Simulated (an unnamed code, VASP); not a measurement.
**In3Se in VASP and in the unnamed code**

Contents of INCAR:

```
SYSTEM = In3Se
ALGO = Normal
EDIFF = 1E-6
ENCUT = 520
GGA = PS
ISIF = 2
ISMEAR = 0
LASPH = .True.
LCHARG = .True.
LELF = .True.
LREAL = .False.
LVHAR = .True.
LWAVE = .False.
NBANDS = 55
NELM = 80
PREC = Accurate
SIGMA = 0.15
```

Contents of KPOINTS:

```
k-points
0
Gamma
  10 10 6
  0 0 0
```

Contents of POSCAR:

```
In3Se
1.0
    4.6684208680      0.0000000000      0.0000000000
    0.0000000000      4.6684208680      0.0000000000
    0.0000000000      0.0000000000      9.3368417360
In Se
6 2
Direct
    0.0000000000      0.5000000000      0.2463920596
    0.0000000000      0.5000000000      0.7463920596
    0.5000000000      0.0000000000      0.2463920596
    0.5000000000      0.0000000000      0.7463920596
    0.5000000000      0.5000000000     -0.0112002195
    0.5000000000      0.5000000000      0.4887997805
    0.0000000000      0.0000000000      0.0267756493
    0.0000000000      0.0000000000      0.5267756493
```

Input for the unnamed code:

```yaml
crystal:
  lattice:
    - [4.668420868, 0.0, 0.0]
    - [0.0, 4.668420868, 0.0]
    - [0.0, 0.0, 9.336841736]
  atoms:
    - { symbol: In, position: [0.0, 0.5, 0.2463920596] }
    - { symbol: In, position: [0.0, 0.5, 0.7463920596] }
    - { symbol: In, position: [0.5, 0.0, 0.2463920596] }
    - { symbol: In, position: [0.5, 0.0, 0.7463920596] }
    - { symbol: In, position: [0.5, 0.5, -0.0112002195] }
    - { symbol: In, position: [0.5, 0.5, 0.4887997805] }
    - { symbol: Se, position: [0.0, 0.0, 0.0267756493] }
    - { symbol: Se, position: [0.0, 0.0, 0.5267756493] }
basis:
  ecutwfc: 420
kpoints:
  mp_grid: { grid: [10, 10, 6] }
hamiltonian:
  xc: pbesol
scf:
  occupations: { method: gaussian, width: 0.15 }
output:
  forces: true
  stress: true
  eigenvalues: true
```

Change from the starting cell: mode 1 (-8.6 1/cm) frozen in, largest displacement +0.250 Å.

Alike in both runs: task single point; functional PBEsol; k mesh 10 × 10 × 6; occupations gaussian, width 0.15 eV; no spin polarisation.

|  | VASP | unnamed code |
| --- | --- | --- |
| version | VASP 6.6.1 | unnamed code |
| potentials or method | VASP PAW PBE potentials, release 64 (In_d, Se) | scalar-relativistic, plane waves, PAW |
| plane-wave cutoff (eV) | 520 | 420 |
| valence electrons in the cell | 90 | 110 |

VASP gave:

```
gap on the k mesh at the Fermi level (eV)                     : none
pressure (GPa)                                                : 0.3
traceless stress, the component that is largest in VASP (GPa) : -0.35
rms of the force components (eV/Å)                            : 0.013
```

**Question.** What did the unnamed code give for the same quantities?

**Answer.** gap on the k mesh at the Fermi level (eV): none; pressure (GPa): 0.3; traceless stress, the component that is largest in VASP (GPa): -0.35; rms of the force components (eV/Å): 0.011.

VASP's potentials were made for PBE, not for PBEsol. Atom by atom the forces differ by 0.002 eV/Å (rms over components). A gap of «none» marks a metal or a gap that the smearing closes. The functional is the same, so the differences come from potentials, cutoffs and numerics. VASP's potentials hold 90 valence electrons a cell and the unnamed code's 110, so a difference there can come from the potentials and not from the codes.

Time and hardware:

|  | VASP | unnamed code |
| --- | --- | --- |
| wall time | not given | 36 s |
| run on | 1 core | 2 threads |
| processor | Intel Xeon 8259CL | Intel Xeon Platinum 8488C (Sapphire Rapids) |
| launch command | `mpirun -np 1 vasp_std > vasp.out` | `dft run input.yaml --threads 2 --pin off --max-ram 5120MiB --backend cpu --events-out ev --progress --plain --runs-dir out` |

Each run was timed once on a host shared with other jobs, which can slow it. A run may also have computed things that aren't shown. The unnamed code was a development build.
